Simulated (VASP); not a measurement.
# Y (Fd-3m) in VASP: further runs, part 2 of 2

VASP 6.6.1.

## (3) Electric field gradients, PBE

INCAR

```
PREC     = Accurate       # precision mode
ENCUT    = 520            # plane-wave cutoff, eV
EDIFF    = 1E-8           # SCF threshold, eV
ISMEAR   = -1             # smearing method
SIGMA    = 0.05           # smearing width, eV
LREAL    = F              # projectors in reciprocal space
LASPH    = T              # aspherical terms in the spheres
NELM     = 100            # most SCF steps
ALGO     = Normal         # electronic algorithm
ISIF     = 2              # what is computed and relaxed
LWAVE    = F              # write WAVECAR
LCHARG   = F              # write CHGCAR
GGA      = PE             # functional
LEFG     = T            
NBANDS   = 18             # bands
```

KPOINTS

```
Automatic mesh
0
Gamma
  9 9 9
```

POSCAR

```
Y
1.0
    0.0000000000      3.5189688100      3.5189688100
    3.5189688100      0.0000000000      3.5189688100
    3.5189688100      3.5189688100      0.0000000000
Y
2
Direct
    0.0000000000      0.0000000000      0.0000000000
    0.2500000000      0.2500000000      0.2500000000
```

Potentials or basis: VASP PAW PBE potentials, release 64 (Y_sv).

Started as:

```console
> cat potpaw_PBE.64/Y_sv/POTCAR > POTCAR
> mpirun -np 1 vasp_std > vasp.out
```

OUTCAR:

```text
PREC = Accurate
   ENCUT = 520
   EDIFF = 1E-8
   ISMEAR = -1
   LREAL = F
   LASPH = T
   NELM = 100
   ISIF = 2
   GGA = PE

 ion  position               nearest neighbor table
   1  0.000  0.000  0.000-   2 3.05   2 3.05   2 3.05   2 3.05
   2  0.250  0.250  0.250-   1 3.05   1 3.05   1 3.05   1 3.05

  LATTYP: Found a face centered cubic cell.
 ALAT       =     7.0379376200

  Lattice vectors:

 A1 = (   0.0000000000,   3.5189688100,   3.5189688100)
 A2 = (   3.5189688100,   0.0000000000,   3.5189688100)
 A3 = (   3.5189688100,   3.5189688100,   0.0000000000)

Analysis of symmetry for initial positions (statically):
=====================================================================
 Subroutine PRICEL returns:
 Original cell was already a primitive cell.

 Routine SETGRP: Setting up the symmetry group for a
 face centered cubic supercell.

 Subroutine GETGRP returns: Found 48 space group operations
 (whereof 24 operations were pure point group operations)
 out of a pool of 48 trial point group operations.

The static configuration has the point symmetry T_d .
 The point group associated with its full space group is O_h .

Analysis of symmetry for dynamics (positions and initial velocities):
=====================================================================
 Subroutine PRICEL returns:
 Original cell was already a primitive cell.

 Routine SETGRP: Setting up the symmetry group for a
 face centered cubic supercell.

 Subroutine GETGRP returns: Found 48 space group operations
 (whereof 24 operations were pure point group operations)
 out of a pool of 48 trial point group operations.

[... 159 lines left out ...]
      2     -41.6741      2.00000
      3     -22.1437      2.00000
      4     -22.1437      2.00000
      5     -22.1437      2.00000
      6     -21.5451      2.00000
[... 481 lines left out ...]
      5     -21.9051      2.00000
      6     -21.8023      2.00000
[... 10 lines left out ...]
     17       4.3777      0.00000
     18       4.3777      0.00000

 [... further k-points ...]

------------------------ aborting loop because EDIFF is reached ----------------------------------------

  FORCE on cell =-STRESS in cart. coord.  units (eV):
  Direction    XX          YY          ZZ          XY          YZ          ZX
  --------------------------------------------------------------------------------------
  -------------------------------------------------------------------------------------
  Total        0.0257090      0.0257090      0.0257090     -0.0000000     -0.0000000      0.0000000
  in kB        0.4726280      0.4726280      0.4726280     -0.0000000     -0.0000000      0.0000000
  external PRESSURE =       0.4726280 kB  Pullay stress =       0.0000000 kB

 VOLUME and BASIS-vectors are now :
 -----------------------------------------------------------------------------
  energy-cutoff  :      520.00
  volume of cell :       87.15
      direct lattice vectors                 reciprocal lattice vectors
     0.000000000  3.518968810  3.518968810    -0.142087079  0.142087079  0.142087079
     3.518968810  0.000000000  3.518968810     0.142087079 -0.142087079  0.142087079
     3.518968810  3.518968810  0.000000000     0.142087079  0.142087079 -0.142087079

 POSITION                                       TOTAL-FORCE (eV/Angst)
 -----------------------------------------------------------------------------------
      0.00000      0.00000      0.00000         0.000000     -0.000000      0.000000
      1.75948      1.75948      1.75948        -0.000000      0.000000     -0.000000
 -----------------------------------------------------------------------------------
    total drift:                               -0.000000     -0.000000      0.000000

  FREE ENERGIE OF THE ION-ELECTRON SYSTEM (eV)
  ---------------------------------------------------
  free  energy   TOTEN  =        -8.9269388145 eV

  energy  without entropy=       -8.8965642891  energy(sigma->0) =       -8.91175155

 Electric field gradients (V/A^2)
---------------------------------------------------------------------
 ion       V_xx      V_yy      V_zz      V_xy      V_xz      V_yz
---------------------------------------------------------------------
   1      -0.000     0.000    -0.000     0.000     0.000     0.000
   2      -0.000     0.000    -0.000     0.000     0.000     0.000
---------------------------------------------------------------------

 Electric field gradients after diagonalization (V/A^2)
 (convention: |V_zz| > |V_xx| > |V_yy|)
----------------------------------------------------------------------
 ion       V_xx      V_yy      V_zz     asymmetry (V_yy - V_xx)/ V_zz
----------------------------------------------------------------------
   1      -0.000    -0.000     0.000       0.000
   2      -0.000    -0.000     0.000       0.000
----------------------------------------------------------------------

           NMR quadrupolar parameters

 Cq : quadrupolar parameter    Cq=e*Q*V_zz/h
 eta: asymmetry parameters     (V_yy - V_xx)/ V_zz
 Q  : nuclear electric quadrupole moment in mb (millibarn)
----------------------------------------------------------------------
 ion       Cq(MHz)       eta       Q (mb)
----------------------------------------------------------------------
   1       0.000       0.000       1.000
   2       0.000       0.000       1.000
----------------------------------------------------------------------
```

OSZICAR:

```text
N       E                     dE             d eps       ncg     rms          rms(c)
DAV:   1     0.869665533449E+02    0.86967E+02   -0.11103E+04  1260   0.113E+03
DAV:   2    -0.250019172142E+01   -0.89467E+02   -0.88236E+02  1634   0.251E+02
DAV:   3    -0.907950917156E+01   -0.65793E+01   -0.62988E+01  2324   0.378E+01
DAV:   4    -0.926018008016E+01   -0.18067E+00   -0.18010E+00  1586   0.683E+00
DAV:   5    -0.926419236044E+01   -0.40123E-02   -0.40108E-02  1758   0.921E-01    0.168E+01
DAV:   6    -0.892917239047E+01    0.33502E+00   -0.73932E-01  1316   0.368E+00    0.986E+00
DAV:   7    -0.893138297533E+01   -0.22106E-02   -0.75460E-01  1914   0.345E+00    0.164E+00
DAV:   8    -0.892790840230E+01    0.34746E-02   -0.13130E-01  1444   0.182E+00    0.449E-01
DAV:   9    -0.892720426252E+01    0.70414E-03   -0.10179E-02  1378   0.496E-01    0.210E-01
DAV:  10    -0.892693220702E+01    0.27206E-03   -0.17054E-03  1764   0.261E-01    0.414E-02
DAV:  11    -0.892693798430E+01   -0.57773E-05   -0.88276E-05  1916   0.502E-02    0.342E-02
DAV:  12    -0.892694221400E+01   -0.42297E-05   -0.15924E-05  1468   0.306E-02    0.466E-02
DAV:  13    -0.892693839867E+01    0.38153E-05   -0.77289E-06  1392   0.197E-02    0.311E-03
DAV:  14    -0.892693878454E+01   -0.38587E-06   -0.10150E-06  1918   0.436E-03    0.220E-03
DAV:  15    -0.892693873475E+01    0.49784E-07   -0.57528E-08  1300   0.186E-03    0.914E-04
DAV:  16    -0.892693878691E+01   -0.52156E-07   -0.88730E-09  1000   0.667E-04    0.202E-04
DAV:  17    -0.892693881148E+01   -0.24575E-07   -0.10029E-09   708   0.268E-04    0.339E-05
DAV:  18    -0.892693881454E+01   -0.30541E-08   -0.30931E-10   702   0.115E-04
   1 F= -.89269388E+01 E0= -.89117516E+01  d E =-.303745E-01
```

stdout:

```text
POSCAR found type information on POSCAR Y
 POSCAR found :  1 types and       2 ions
 scaLAPACK will be used
 LDA part: xc-table for (Slater+PW92), standard interpolation
 POSCAR, INCAR and KPOINTS ok, starting setup
 FFT: planning ... GRIDC
 FFT: planning ... GRID_SOFT
 FFT: planning ... GRID
 WAVECAR not read
 entering main loop
ion   1

ion   2
```

Wall time 36 s (1 thread of Intel Xeon 6975P-C (Granite Rapids), shared host); peak memory 0.27 GiB.

Results:

```yaml
Free_energy: -8.9269 eV
Pressure: 0.0 GPa
Band_gap_on_the_k_mesh: zero (band 11 reaches 1.75 eV, above the bottom of band 12 at 1.17 eV)
```

Caveat: without QUAD_EFG the Cq values of the log hold for a quadrupole moment of 1 mb, not for the nuclei.
